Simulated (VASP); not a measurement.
# MgSi14C16 (a cell with a defect) in VASP: single point with PBE

Aim: the single point of MgSi14C16 (a cell with a defect) with PBE.

Everything below comes from runs of VASP 6.6.1. Logs are shortened: lines on timing, memory, paths and dates and some standing lists are left out, and cuts for length are marked.

### 1 The cell of the first run

The cell holds a defect, 31 atoms: a = 6.188 Å, b = 6.188 Å, c = 10.129 Å, α = 90.00°, β = 90.00°, γ = 120.00°.

### 2 Single point, PBE

INCAR

```
SYSTEM = MgSi14C16
PREC = Accurate ; ENCUT = 520
EDIFF = 1E-6 ; ISMEAR = -1
SIGMA = 0.01 ; LREAL = Auto
LASPH = .True. ; NELM = 120
ALGO = Normal ; ISIF = 2
LWAVE = .False. ; LCHARG = .True.
GGA = PE ; LELF = .True.
LVHAR = .True. ; NELECT = 124.0
NBANDS = 82 ; GGA_COMPAT = .False.
```

KPOINTS

```
regular mesh
0
Gamma
  1 1 1
  0 0 0
```

POSCAR

```
MgSi14C16
1.0
    6.1879230300      0.0000000600      0.0000000000
   -3.0939615600      5.3588985100      0.0000000000
    0.0000000000      0.0000000000     10.1287833600
Si Mg C
14 1 16
Direct
    0.3098500529      0.1528067717      0.9293966181
   -0.0229649812     -0.0508369394      0.1794747637
    0.3381670423      0.6545490595      0.9473868340
    0.1983935504      0.8971953806      0.4167584447
    0.0568938673      0.5472801903      0.6855123417
    0.0056516217      0.4763846516      0.2014226119
    0.8397803338      0.1641135670      0.9405696283
    0.6957019158      0.3754555072      0.4413829224
    0.4989126116      0.0221304751      0.6875593793
    0.4974489858     -0.0069490082      0.1808588391
    0.8202102934      0.6228022316      0.9661113929
    0.6946919919      0.8838207982      0.4133410550
    0.5231691771      0.5026644867      0.6959515027
    0.4750828117      0.4652006316      0.1940892534
   -0.0146015275      0.0385172439      0.6265240132
    0.3099920534      0.1633219923      0.7359267876
    0.1329020199      0.2650632382      0.2589368246
    0.0447313676      0.0932210223      0.3909344152
   -0.0206263493     -0.0337487262     -0.0149183761
    0.3841572560      0.6937020677      0.7553639690
    0.1789448708      0.8162474025      0.2397379738
   -0.0004905656      0.6087549510      0.5154460131
    0.0132188427      0.4792057536      0.0181277448
    0.8085914504      0.2628370268      0.7658046109
    0.6701089581      0.3303537017      0.2571791604
    0.5241903262      0.0354595199      0.4974371374
    0.4996614880      0.0023855593     -0.0074790819
    0.8025037850      0.5175266795      0.7894076431
    0.6343960016      0.8015217967      0.2356627558
    0.6358702713      0.6166073038      0.5226903185
    0.4779793240      0.4696067609      0.0080589146
```

Potentials or basis: VASP PAW PBE potentials, release 64 (Si, Mg, C).

Run with:

```bash
$ cat potpaw_PBE.64/Si/POTCAR potpaw_PBE.64/Mg/POTCAR potpaw_PBE.64/C/POTCAR > POTCAR
$ mpirun -np 1 vasp_gam > vasp.out
```

OUTCAR:

```text
SYSTEM = MgSi14C16
   PREC = Accurate
   ENCUT = 520
   EDIFF = 1E-6
   ISMEAR = -1
   LREAL = Auto
   LASPH = .True.
   NELM = 120
   ISIF = 2
   GGA = PE
   NELECT = 124.0

 ion  position               nearest neighbor table
   1  0.310  0.153  0.929-  19 1.86  31 1.88  27 1.94  16 1.96   7 2.95   9 2.99   3 3.03  13 3.03
                            11 3.06   2 3.11
   2  0.977  0.949  0.179-  17 1.87  21 1.91  29 1.93  19 1.97  18 2.28  11 2.78  12 2.85   4 2.86
                             6 3.03  14 3.06   7 3.08  10 3.09   1 3.11  10 3.11  14 3.14
   3  0.338  0.655  0.947-  31 1.85  23 1.88  27 1.92  20 1.96  10 2.98   1 3.03  14 3.05   5 3.06
                             7 3.06  11 3.09  11 3.12  13 3.12   7 3.13   6 3.13
   4  0.198  0.897  0.417-  21 1.85  22 1.87  18 1.90  26 1.93  15 2.86   2 2.86  10 2.90   8 3.03
                            12 3.08  12 3.11   6 3.14
   5  0.057  0.547  0.686-  28 1.82  22 1.84  24 1.85  20 1.89   9 2.84  15 3.01  13 3.03   3 3.06
                             8 3.14  15 3.34
   6  0.006  0.476  0.201-  23 1.86  21 1.86  25 1.89  17 1.92  14 2.94   8 2.96  11 2.98   2 3.03
                            10 3.08   7 3.13  10 3.13   3 3.13   4 3.14
   7  0.840  0.164  0.941-  23 1.86  19 1.87  27 1.90  24 1.91  11 2.91   1 2.95  10 3.05   3 3.06
                             2 3.08   6 3.13   3 3.13
   8  0.696  0.375  0.441-  22 1.86  25 1.88  30 1.90  26 1.91   6 2.96   4 3.03  14 3.03  13 3.04
                            12 3.05   9 3.13   5 3.14
   9  0.499  0.022  0.688-  16 1.84  20 1.91  24 1.91  26 1.93   5 2.84  13 2.90   1 2.99  15 3.02
                             8 3.13  15 3.29
  10  0.497  0.993  0.181-  21 1.81  29 1.85  27 1.91  25 1.97  12 2.88   4 2.90   3 2.98  14 3.00
                             7 3.05   6 3.08   2 3.09   2 3.11   6 3.13
  11  0.820  0.623  0.966-  19 1.85  23 1.89  31 1.89  28 1.89   2 2.78   7 2.91  14 2.96   6 2.98
                             1 3.06   3 3.09   3 3.12
  12  0.695  0.884  0.413-  29 1.86  30 1.87  18 1.90  26 1.93  15 2.66   2 2.85  10 2.88   8 3.05
                             4 3.08   4 3.11
  13  0.523  0.503  0.696-  20 1.88  16 1.88  30 1.89  28 1.93   9 2.90   1 3.03   5 3.03   8 3.04
                             3 3.12  15 3.19  15 3.20
  14  0.475  0.465  0.194-  29 1.85  31 1.88  25 1.89  17 1.96   6 2.94  11 2.96  10 3.00   8 3.03
                             3 3.05   2 3.06   2 3.14
  15  0.985  0.039  0.627-  16 2.08  18 2.41  24 2.58  30 2.64  12 2.66   4 2.86   5 3.01   9 3.02
                            13 3.19  13 3.20   9 3.29   5 3.34
  16  0.310  0.163  0.736-   9 1.84  13 1.88   1 1.96  15 2.08
  17  0.133  0.265  0.259-  18 1.62   2 1.87   6 1.92  14 1.96
  18  0.045  0.093  0.391-  17 1.62   4 1.90  12 1.90   2 2.28  15 2.41
  19  0.979  0.966  0.985-  11 1.85   1 1.86   7 1.87   2 1.97
  20  0.384  0.694  0.755-  13 1.88   5 1.89   9 1.91   3 1.96
  21  0.179  0.816  0.240-  10 1.81   4 1.85   6 1.86   2 1.91
  22  1.000  0.609  0.515-   5 1.84   8 1.86   4 1.87
  23  0.013  0.479  0.018-   6 1.86   7 1.86   3 1.88  11 1.89
  24  0.809  0.263  0.766-  28 1.61   5 1.85   7 1.91   9 1.91  15 2.58
  25  0.670  0.330  0.257-   8 1.88  14 1.89   6 1.89  10 1.97
  26  0.524  0.035  0.497-   8 1.91  12 1.93   9 1.93   4 1.93
  27  0.500  0.002  0.993-   7 1.90  10 1.91   3 1.92   1 1.94
  28  0.803  0.518  0.789-  24 1.61   5 1.82  11 1.89  13 1.93
  29  0.634  0.802  0.236-  14 1.85  10 1.85  12 1.86   2 1.93
  30  0.636  0.617  0.523-  12 1.87  13 1.89   8 1.90  15 2.64
  31  0.478  0.470  0.008-   3 1.85   1 1.88  14 1.88  11 1.89

  LATTYP: Found a hexagonal cell.
 ALAT       =     6.1879230300
 C/A-ratio  =     1.6368631786

  Lattice vectors:

 A1 = (   6.1879230300,   0.0000000600,   0.0000000000)
 A2 = (  -3.0939615600,   5.3588985100,   0.0000000000)
 A3 = (   0.0000000000,   0.0000000000,  10.1287833600)

Analysis of symmetry for initial positions (statically):
=====================================================================
 Subroutine PRICEL returns:
 Original cell was already a primitive cell.

 Routine SETGRP: Setting up the symmetry group for a
 hexagonal supercell.

 Subroutine GETGRP returns: Found  1 space group operations
 (whereof  1 operations were pure point group operations)
 out of a pool of 24 trial point group operations.

The static configuration has the point symmetry C_1 .

Analysis of symmetry for dynamics (positions and initial velocities):
=====================================================================
 Subroutine PRICEL returns:
 Original cell was already a primitive cell.

 Routine SETGRP: Setting up the symmetry group for a
 hexagonal supercell.

 Subroutine GETGRP returns: Found  1 space group operations
 (whereof  1 operations were pure point group operations)
 out of a pool of 24 trial point group operations.

The dynamic configuration has the point symmetry C_1 .

 Subroutine INISYM returns: Found  1 space group operations
 (whereof  1 operations are pure point group operations),
 and found     1 'primitive' translations

----------------------------------------------------------------------------------------

                                     Primitive cell

  volume of cell :     335.8750

  direct lattice vectors                    reciprocal lattice vectors
     6.187923030  0.000000060  0.000000000     0.161605112  0.093302757  0.000000000
    -3.093961560  5.358898510  0.000000000    -0.000000002  0.186605511  0.000000000
     0.000000000  0.000000000 10.128783360     0.000000000  0.000000000  0.098728541

  length of vectors
     6.187923030  6.187923026 10.128783360     0.186605511  0.186605511  0.098728541

  position of ions in fractional coordinates (direct lattice)
     0.309850053  0.152806772  0.929396618
     0.977035019  0.949163061  0.179474764
     0.338167042  0.654549059  0.947386834
     0.198393550  0.897195381  0.416758445
     0.056893867  0.547280190  0.685512342
     0.005651622  0.476384652  0.201422612
[... 23 lines left out ...]
     0.635870271  0.616607304  0.522690318
     0.477979324  0.469606761  0.008058915

  ion indices of the primitive-cell ions
   primitive index   ion index
                 1           1
                 2           2
                 3           3
                 4           4
                 5           5
                 6           6
[... 23 lines left out ...]
                30          30
                31          31

----------------------------------------------------------------------------------------

 KPOINTS: regular mesh

Automatic generation of k-mesh.
 Grid dimensions read from file:
 generate k-points for:    1    1    1

 Generating k-lattice:

  Cartesian coordinates                     Fractional coordinates (reciprocal lattice)
     0.161605112  0.093302757  0.000000000     1.000000000  0.000000000  0.000000000
    -0.000000002  0.186605511  0.000000000     0.000000000  1.000000000  0.000000000
     0.000000000  0.000000000  0.098728541     0.000000000  0.000000000  1.000000000

  Length of vectors
     0.186605511  0.186605511  0.098728541

  Shift w.r.t. Gamma in fractional coordinates (k-lattice)
     0.000000000  0.000000000  0.000000000

 Subroutine IBZKPT returns following result:
 ===========================================

 Found      1 irreducible k-points:

 Following reciprocal coordinates:
            Coordinates               Weight
  0.000000  0.000000  0.000000      1.000000
   k-points           NKPTS =      1   k-points in BZ     NKDIM =      1   number of bands    NBANDS=     82
   number of dos      NEDOS =    301   number of ions     NIONS =     31
   total plane-waves  NPLWV = 184320
   dimension x,y,z NGX =    48 NGY =   48 NGZ =   80
   dimension x,y,z NGXF=    96 NGYF=   96 NGZF=  160
   ions per type =              14   1  16
   NGX,Y,Z   is equivalent  to a cutoff of  12.90, 12.90, 13.13 a.u.
   NGXF,Y,Z  is equivalent  to a cutoff of  25.79, 25.79, 26.26 a.u.
 SYSTEM =  MgSi14C16
   PREC   = accura    normal or accurate (medium, high low for compatibility)
   ISTART =      0    job   : 0-new  1-cont  2-samecut
   ICHARG =      2    charge: 1-file 2-atom 10-const
   ISPIN  =      1    spin polarized calculation?
   LNONCOLLINEAR =      F non collinear calculations
   LSORBIT =      F    spin-orbit coupling
   LASPH  =      T    aspherical Exc in radial PAW
   ENCUT  =  520.0 eV  38.22 Ry    6.18 a.u.  11.51 11.51 18.83*2*pi/ulx,y,z
   NELM   =    120;   NELMIN=  2; NELMDL= -5     # of ELM steps
   EDIFF  = 0.1E-05   stopping-criterion for ELM
   LREAL  =      T    real-space projection
   EDIFFG = 0.1E-04   stopping-criterion for IOM
   NSW    =      0    number of steps for IOM
[... 5 lines left out ...]
   TEBEG  =    0.0;   TEEND  =   0.0 temperature during run
   PSTRESS=    0.0 pullay stress
   NELECT =     124.0000    total number of electrons
   NUPDOWN=      -1.0000    fix difference up-down
   EMIN   =  10.00;   EMAX   =-10.00  energy-range for DOS
   EFERMI =   0.00;   METHOD = LEGACY
   ISMEAR =    -1;   SIGMA  =   0.01  broadening in eV -4-tet -1-fermi 0-gaus
   EFERMI_NEDOS =   21; number of points for ismear=-14 and -15
   IALGO  =     38    algorithm
   IMIX   =      4    mixing-type and parameters
     AMIX     =   0.40;   BMIX     =  1.00
     AMIX_MAG =   1.60;   BMIX_MAG =  1.00
  volume/ion in A,a.u.               =      10.83        73.12
  Fermi-wavevector in a.u.,A,eV,Ry     =   1.174418  2.219329 18.765950  1.379258
  Thomas-Fermi vector in A             =   2.310816
   LORBIT       =      0    0 simple, 1 ext, 2 COOP (PROOUT), +10 PAW based schemes
   GGA     = PE    functional components
   LHFCALC =     F    Hartree Fock is set to
   AEXX    =    0.0000 exact exchange contribution
   IVDW    =     0    specifies the selected vdW correction
   LEPSILON=     F    determine dielectric tensor
   LRPA    =     F    only Hartree local field effects (RPA)
 non-spin polarized calculation
  energy-cutoff  :      520.00
  volume of cell :      335.88
 maximum number of plane-waves:      4519
 NGX is ok and might be reduce to    48
   NGX = 23   NGY = 23   NGZ = 37

 number of electron     123.9999999 magnetization

 Free energy of the ion-electron system (eV)
  ---------------------------------------------------
  ext. energy  EPLUGINS =         0.00000000
  ---------------------------------------------------
  free energy    TOTEN  =      -190.77343094 eV

  energy without entropy =     -190.76635065  energy(sigma->0) =     -190.76989080

 E-fermi :   9.1766     XC(G=0): -11.0719

 val. band max:        9.1455201237   @ k =   0.0000   0.0000   0.0000
 cond. band min:       9.2076281166   @ k =   0.0000   0.0000   0.0000
 fundamental gap:      0.0621079929
 Fermi energy:         9.1765741202

 k-point     1 :       0.0000    0.0000    0.0000
  band No.  band energies     occupation
      1      -8.2856      2.00000
      2      -7.5095      2.00000
      3      -6.7170      2.00000
      4      -5.5526      2.00000
      5      -5.0705      2.00000
      6      -4.6144      2.00000
[... 66 lines left out ...]
     73      12.0290      0.00000
     74      12.0788      0.00000
 [bands above 74 left out]

------------------------ aborting loop because EDIFF is reached ----------------------------------------

  FORCE on cell =-STRESS in cart. coord.  units (eV):
  Direction    XX          YY          ZZ          XY          YZ          ZX
  --------------------------------------------------------------------------------------
  -------------------------------------------------------------------------------------
  Total       41.1710493     23.4319279     21.4800621      3.4466278      7.2938777     -4.0875106
  in kB      196.3924548    111.7740235    102.4633134     16.4409629     34.7929568    -19.4980760
  external PRESSURE =     136.8765972 kB  Pullay stress =       0.0000000 kB

 VOLUME and BASIS-vectors are now :
 -----------------------------------------------------------------------------
  energy-cutoff  :      520.00
  volume of cell :      335.88
      direct lattice vectors                 reciprocal lattice vectors
     6.187923030  0.000000060  0.000000000     0.161605112  0.093302757  0.000000000
    -3.093961560  5.358898510  0.000000000    -0.000000002  0.186605511  0.000000000
     0.000000000  0.000000000 10.128783360     0.000000000  0.000000000  0.098728541

 POSITION                                       TOTAL-FORCE (eV/Angst)
 -----------------------------------------------------------------------------------
      1.44455      0.81888      9.41366        -0.000680     -0.007067     -0.004155
      3.10914      5.08647      1.81786        -0.014601     -0.006095     -0.011081
      0.06740      3.50766      9.59588        -0.013243     -0.000441      0.003529
     -1.54824      4.80798      4.22126         0.002810     -0.005803      0.004171
     -1.34121      2.93282      6.94341        -0.014207      0.016294      0.007819
     -1.43894      2.55290      2.04017        -0.001754      0.002062     -0.004050
[... 23 lines left out ...]
      2.02696      3.30434      5.29422         0.013927     -0.004760      0.007408
      1.50475      2.51657      0.08163         0.005406      0.005844     -0.006197
 -----------------------------------------------------------------------------------
    total drift:                                0.013945     -0.009527     -0.011825

  FREE ENERGIE OF THE ION-ELECTRON SYSTEM (eV)
  ---------------------------------------------------
  free  energy   TOTEN  =      -190.7734309386 eV

  energy  without entropy=     -190.7663506547  energy(sigma->0) =     -190.76989080
```

It took 4.4 min on 1 thread of Intel Xeon 8481C, shared host; peak memory 0.41 GiB.

What came out:

```yaml
Free_energy: -190.7734 eV
Largest_force: 0.024 eV/Å
```

Forces in eV/Å, atoms in the order of the input:
```
Si  -0.001 -0.007 -0.004
Si  -0.015 -0.006 -0.011
Si  -0.013  0.000  0.004
Si   0.003 -0.006  0.004
Si  -0.014  0.016  0.008
Si  -0.002  0.002 -0.004
Si  -0.004  0.004  0.015
Si  -0.001 -0.006 -0.003
Si   0.000 -0.001  0.007
Si   0.011  0.003  0.016
Si   0.008  0.002  0.003
Si   0.002 -0.005 -0.001
Si  -0.007  0.001  0.000
Si   0.007  0.008  0.005
Mg  -0.008  0.020 -0.008
C    0.012 -0.003  0.013
C    0.000  0.015 -0.002
C    0.003  0.003  0.019
C   -0.004 -0.004 -0.005
C   -0.003 -0.007 -0.002
C   -0.012 -0.019 -0.009
C    0.006 -0.009 -0.010
C    0.011 -0.001 -0.005
C    0.007 -0.012 -0.002
C   -0.003 -0.006 -0.007
C    0.001 -0.002 -0.004
C    0.004 -0.004 -0.019
C    0.004  0.015  0.001
C   -0.009  0.012 -0.001
C    0.014 -0.005  0.007
C    0.005  0.006 -0.006
```

Caveat: the k points lie up to 1.17 Å⁻¹ apart, too coarse for converged energies, forces and pressures; the cell carries a net charge on a neutralising background, which shifts energy and pressure; the cell is charged against a uniform background, so pressure and absolute levels hang on convention.
